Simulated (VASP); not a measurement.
# Be2C (Fm-3m) in VASP: a series of runs, part 3 of 3

VASP 6.6.1. The steps go on from the part before.

## Step 4: Relaxation of cell and atoms, revPBE (6.90 Å³/atom)

This run uses another cell than the first one, of 6.90 Å³/atom.

POSCAR

```
Be2C
1.0
    0.0000000000      2.1793381662      2.1793381662
    2.1793381662      0.0000000000      2.1793381662
    2.1793381662      2.1793381662      0.0000000000
C Be
1 2
Direct
    0.0000000000      0.0000000000      0.0000000000
    0.7500000000      0.7500000000      0.7500000000
    0.2500000000      0.2500000000      0.2500000000
```

INCAR.step1

```
GGA      = RE             # functional
ISMEAR   = 0              # smearing method
SIGMA    = 0.03           # smearing width, eV
LWAVE    = False          # write WAVECAR
LCHARG   = False          # write CHGCAR
NSW      = 80             # ionic steps
PREC     = Accurate       # precision mode
LASPH    = True           # aspherical terms in the spheres
LREAL    = False          # projectors in reciprocal space
ALGO     = Normal         # electronic algorithm
EDIFF    = 1E-7           # SCF threshold, eV
NELM     = 120            # most SCF steps
GGA_COMPAT= False        
IBRION   = 2              # ionic algorithm
ISIF     = 3              # what is computed and relaxed
EDIFFG   = -0.002         # ionic threshold
NELMIN   = 4            
ENCUT    = 840            # plane-wave cutoff, eV
EFERMI   = MIDGAP       
POTIM    = 0.5            # step
```

INCAR.step4

```
GGA      = RE             # functional
ISMEAR   = 0              # smearing method
SIGMA    = 0.03           # smearing width, eV
LWAVE    = False          # write WAVECAR
LCHARG   = False          # write CHGCAR
PREC     = Accurate       # precision mode
LASPH    = True           # aspherical terms in the spheres
LREAL    = False          # projectors in reciprocal space
ALGO     = Normal         # electronic algorithm
EDIFF    = 1E-7           # SCF threshold, eV
NELM     = 120            # most SCF steps
GGA_COMPAT= False        
ISIF     = 2              # what is computed and relaxed
ENCUT    = 840            # plane-wave cutoff, eV
EFERMI   = MIDGAP
```

KPOINTS

```
Automatic mesh
0
Gamma
  11 11 11
  0 0 0
```

Potentials or basis: VASP PAW PBE potentials, release 64 (C, Be).

On the command line:

```sh
$ cat potpaw_PBE.64/C/POTCAR potpaw_PBE.64/Be/POTCAR > POTCAR
$ cp INCAR.step1 INCAR
$ cp POSCAR.step1 POSCAR
$ mpirun -np 1 vasp_std > vasp.out
$ cp CONTCAR POSCAR
$ mpirun -np 1 vasp_std > vasp.out
$ cp CONTCAR POSCAR
$ mpirun -np 1 vasp_std > vasp.out
$ cp CONTCAR POSCAR
$ cp INCAR.step4 INCAR
$ mpirun -np 1 vasp_std > vasp.out
```

OUTCAR:

```text
GGA = RE
   ISMEAR = 0
   PREC = Accurate
   LASPH = True
   LREAL = False
   EDIFF = 1E-7
   NELM = 120
   ISIF = 2
   ENCUT = 840
   EFERMI = MIDGAP

 ion  position               nearest neighbor table
   1  0.000  0.000  0.000-   2 1.89   3 1.89   2 1.89   2 1.89   2 1.89   3 1.89   3 1.89   3 1.89

   2  0.750  0.750  0.750-   1 1.89   1 1.89   1 1.89   1 1.89   3 2.18   3 2.18   3 2.18   3 2.18
                             3 2.18   3 2.18
   3  0.250  0.250  0.250-   1 1.89   1 1.89   1 1.89   1 1.89   2 2.18   2 2.18   2 2.18   2 2.18
                             2 2.18   2 2.18

  LATTYP: Found a face centered cubic cell.
 ALAT       =     4.3541963213

  Lattice vectors:

 A1 = (   0.0000000000,   2.1770981606,   2.1770981606)
 A2 = (   2.1770981606,   0.0000000000,   2.1770981606)
 A3 = (   2.1770981606,   2.1770981606,   0.0000000000)

Analysis of symmetry for initial positions (statically):
=====================================================================
 Subroutine PRICEL returns:
 Original cell was already a primitive cell.

 Routine SETGRP: Setting up the symmetry group for a
 face centered cubic supercell.

 Subroutine GETGRP returns: Found 48 space group operations
 (whereof 48 operations were pure point group operations)
 out of a pool of 48 trial point group operations.

The static configuration has the point symmetry O_h .

Analysis of symmetry for dynamics (positions and initial velocities):
=====================================================================
 Subroutine PRICEL returns:
 Original cell was already a primitive cell.

 Routine SETGRP: Setting up the symmetry group for a
 face centered cubic supercell.

 Subroutine GETGRP returns: Found 48 space group operations
 (whereof 48 operations were pure point group operations)
 out of a pool of 48 trial point group operations.

The dynamic configuration has the point symmetry O_h .

 Subroutine INISYM returns: Found 48 space group operations
 (whereof 48 operations are pure point group operations),
 and found     1 'primitive' translations

----------------------------------------------------------------------------------------

                                     Primitive cell

  volume of cell :      20.6378

  direct lattice vectors                    reciprocal lattice vectors
     0.000000000  2.177098161  2.177098161    -0.229663508  0.229663508  0.229663508
     2.177098161  0.000000000  2.177098161     0.229663508 -0.229663508  0.229663508
     2.177098161  2.177098161  0.000000000     0.229663508  0.229663508 -0.229663508

  length of vectors
     3.078881745  3.078881745  3.078881745     0.397788864  0.397788864  0.397788864

  position of ions in fractional coordinates (direct lattice)
     0.000000000  0.000000000  0.000000000
     0.750000000  0.750000000  0.750000000
     0.250000000  0.250000000  0.250000000

  ion indices of the primitive-cell ions
   primitive index   ion index
                 1           1
                 2           2
                 3           3

----------------------------------------------------------------------------------------

 KPOINTS: Automatic mesh

Automatic generation of k-mesh.
 Grid dimensions read from file:
 generate k-points for:   11   11   11

[... 46 lines left out ...]
   number of dos      NEDOS =    301   number of ions     NIONS =      3
   total plane-waves  NPLWV =  27000
   dimension x,y,z NGX =    30 NGY =   30 NGZ =   30
   dimension x,y,z NGXF=    60 NGYF=   60 NGZF=   60
   ions per type =               1   2
   NGX,Y,Z   is equivalent  to a cutoff of  16.20, 16.20, 16.20 a.u.
   NGXF,Y,Z  is equivalent  to a cutoff of  32.40, 32.40, 32.40 a.u.
 SYSTEM =  unknown system
   PREC   = accura    normal or accurate (medium, high low for compatibility)
   ISTART =      0    job   : 0-new  1-cont  2-samecut
   ICHARG =      2    charge: 1-file 2-atom 10-const
   ISPIN  =      1    spin polarized calculation?
   LNONCOLLINEAR =      F non collinear calculations
   LSORBIT =      F    spin-orbit coupling
   LASPH  =      T    aspherical Exc in radial PAW
   ENCUT  =  840.0 eV  61.74 Ry    7.86 a.u.   7.28  7.28  7.28*2*pi/ulx,y,z
   NELM   =    120;   NELMIN=  2; NELMDL=  0     # of ELM steps
   EDIFF  = 0.1E-06   stopping-criterion for ELM
   LREAL  =      F    real-space projection
   EDIFFG = 0.1E-05   stopping-criterion for IOM
   NSW    =      0    number of steps for IOM
   IBRION =     -1    ionic relax: 0-MD 1-quasi-New 2-CG
   NFREE  =      0    steps in history (QN), initial steepest desc. (CG)
   ISIF   =      2    stress and relaxation
   ISYM   =      2    0-nonsym 1-usesym 2-fastsym
   POTIM  = 0.5000    time-step for ionic-motion
   TEBEG  =    0.0;   TEEND  =   0.0 temperature during run

   SCALEE = 1.0000    scale energy and forces
   PSTRESS=    0.0 pullay stress
   NELECT =       8.0000    total number of electrons
   NUPDOWN=      -1.0000    fix difference up-down
   EMIN   =  10.00;   EMAX   =-10.00  energy-range for DOS
   EFERMI =   0.00;   METHOD = MIDGAP
   ISMEAR =     0;   SIGMA  =   0.03  broadening in eV -4-tet -1-fermi 0-gaus
   EFERMI_NEDOS =   21; number of points for ismear=-14 and -15
   IALGO  =     38    algorithm
   IMIX   =      4    mixing-type and parameters
     AMIX     =   0.40;   BMIX     =  1.00
     AMIX_MAG =   1.60;   BMIX_MAG =  1.00
  volume/ion in A,a.u.               =       6.88        46.42
  Fermi-wavevector in a.u.,A,eV,Ry     =   1.193668  2.255705 19.386164  1.424843
  Thomas-Fermi vector in A             =   2.329677
   LORBIT       =      0    0 simple, 1 ext, 2 COOP (PROOUT), +10 PAW based schemes
   GGA     = RE    functional components
   LHFCALC =     F    Hartree Fock is set to
   AEXX    =    0.0000 exact exchange contribution
   IVDW    =     0    specifies the selected vdW correction
   LEPSILON=     F    determine dielectric tensor
   LRPA    =     F    only Hartree local field effects (RPA)

   CSHIFT  =0.1000    complex shift for real part using Kramers Kronig

   OMEGAMAX=  -1.0    maximum frequency
 non-spin polarized calculation
 Gauss-broadening in eV      SIGMA  =   0.03
  energy-cutoff  :      840.00
  volume of cell :       20.64
 maximum number of plane-waves:      1159
 NGX is ok and might be reduce to    30

 number of electron       8.0000000 magnetization

 Free energy of the ion-electron system (eV)
  ---------------------------------------------------
  ext. energy  EPLUGINS =         0.00000000
  ---------------------------------------------------
  free energy    TOTEN  =       -16.62331993 eV

  energy without entropy =      -16.62331993  energy(sigma->0) =      -16.62331993

 E-fermi :   8.2559     XC(G=0): -11.3557

 val. band max:        7.6396817654   @ k =   0.0000   0.0000   0.0000
 cond. band min:       8.8722072163   @ k =   0.4545   0.4545   0.0000
 fundamental gap:      1.2325254509
 Fermi energy:         8.2559444909

 k-point     1 :       0.0000    0.0000    0.0000
  band No.  band energies     occupation
      1      -7.3202      2.00000
      2       7.6397      2.00000
      3       7.6397      2.00000
      4       7.6397      2.00000
      5      11.7901      0.00000
      6      11.7901      0.00000
      7      11.7901      0.00000
      8      14.1805      0.00000
[... 243 lines left out ...]
 k-point    24 :      -0.1818    0.1818    0.0000
  band No.  band energies     occupation
      1      -5.9672      2.00000
      2       2.7867      2.00000
      3       4.2017      2.00000
      4       6.6461      2.00000
      5      13.5026      0.00000
      6      13.7717      0.00000
      7      15.1905      0.00000
      8      15.6233      0.00000

 [... further k-points ...]

------------------------ aborting loop because EDIFF is reached ----------------------------------------

  FORCE on cell =-STRESS in cart. coord.  units (eV):
  Direction    XX          YY          ZZ          XY          YZ          ZX
  --------------------------------------------------------------------------------------
  -------------------------------------------------------------------------------------
  Total        0.0017537      0.0017537      0.0017537     -0.0000000      0.0000000     -0.0000000
  in kB        0.1361424      0.1361424      0.1361424     -0.0000000      0.0000000     -0.0000000
  external PRESSURE =       0.1361424 kB  Pullay stress =       0.0000000 kB

 VOLUME and BASIS-vectors are now :
 -----------------------------------------------------------------------------
  energy-cutoff  :      840.00
  volume of cell :       20.64
      direct lattice vectors                 reciprocal lattice vectors
     0.000000000  2.177098161  2.177098161    -0.229663508  0.229663508  0.229663508
     2.177098161  0.000000000  2.177098161     0.229663508 -0.229663508  0.229663508
     2.177098161  2.177098161  0.000000000     0.229663508  0.229663508 -0.229663508

 POSITION                                       TOTAL-FORCE (eV/Angst)
 -----------------------------------------------------------------------------------
      0.00000      0.00000      0.00000         0.000000     -0.000000      0.000000
      3.26565      3.26565      3.26565        -0.000000     -0.000000     -0.000000
      1.08855      1.08855      1.08855         0.000000      0.000000      0.000000
 -----------------------------------------------------------------------------------
    total drift:                                0.000000     -0.000000     -0.000000

  FREE ENERGIE OF THE ION-ELECTRON SYSTEM (eV)
  ---------------------------------------------------
  free  energy   TOTEN  =       -16.6233199338 eV

  energy  without entropy=      -16.6233199338  energy(sigma->0) =      -16.62331993
```

Run time: 62 s. Hardware: 1 thread of Intel Xeon 6975P-C (Granite Rapids), shared host; peak memory 0.17 GiB.

Results:

| Property | Result |
| --- | --- |
| Free energy | -16.6233 eV |
| Relaxed volume | 6.88 Å³/atom |
| Relaxed cell | a = 3.079 Å, b = 3.079 Å, c = 3.079 Å, α = 60.00°, β = 60.00°, γ = 60.00° |
| Space group after relaxing (to 0.1 Å) | Fm-3m (No. 225) |
| Energy gained by relaxing | 0.0 meV/atom |
| Ionic steps | 5 |
| Pressure after relaxing | 0.0 GPa |
| Band gap on the k mesh | 1.23 eV (least direct gap 4.15 eV) |

Final structure:
```cif
data_structure
_symmetry_space_group_name_H-M 'P 1'
_symmetry_Int_Tables_number 1
_cell_length_a 3.0789
_cell_length_b 3.0789
_cell_length_c 3.0789
_cell_angle_alpha 60.000
_cell_angle_beta 60.000
_cell_angle_gamma 60.000
_cell_volume 20.64
loop_
_atom_site_label
_atom_site_type_symbol
_atom_site_fract_x
_atom_site_fract_y
_atom_site_fract_z
_atom_site_occupancy
C1 C 0.00000 0.00000 0.00000 1
Be1 Be 0.75000 0.75000 0.75000 1
Be2 Be 0.25000 0.25000 0.25000 1
```

Caveat: the PAW data sets were made with another functional, which shifts forces and pressure a little; an odd mesh through Γ misses points on the zone boundary, where band edges can lie.

## Step 5: Summary

```tsv
task	level	cell	k mesh	cutoff (eV)	smearing	dipole correction	tolerance level	purpose	passes	gap on the mesh (eV)	pressure (GPa)	relaxed volume (Å³/atom)
single point	RPBE	a = 3.062 Å, angles 60.0°, 3 atoms	11 × 11 × 11	600	gaussian 0.05 eV	no	-	-	-	1.24	4.1	-
relaxation of cell and atoms	revPBE	relaxed from a = 3.082 Å, angles 60.0°, 3 atoms	7 × 7 × 7	600	gaussian 0.03 eV	-	standard	cell	2	1.37	0.0	6.88
relaxation of cell and atoms	revPBE	relaxed from a = 3.082 Å, angles 60.0°, 3 atoms	11 × 11 × 11	840	gaussian 0.03 eV	-	standard	cell	3	1.23	0.0	6.88
```

Alike in all rows: potentials or basis VASP PAW PBE potentials, release 64 (C, Be); no spin polarisation.

Caveats: the PAW data sets were made with another functional, which shifts forces and pressure a little; an odd mesh through Γ misses points on the zone boundary, where band edges can lie; the cell stands under pressure (at least some runs).

Absolute energies hang on the potentials; compare differences alone.
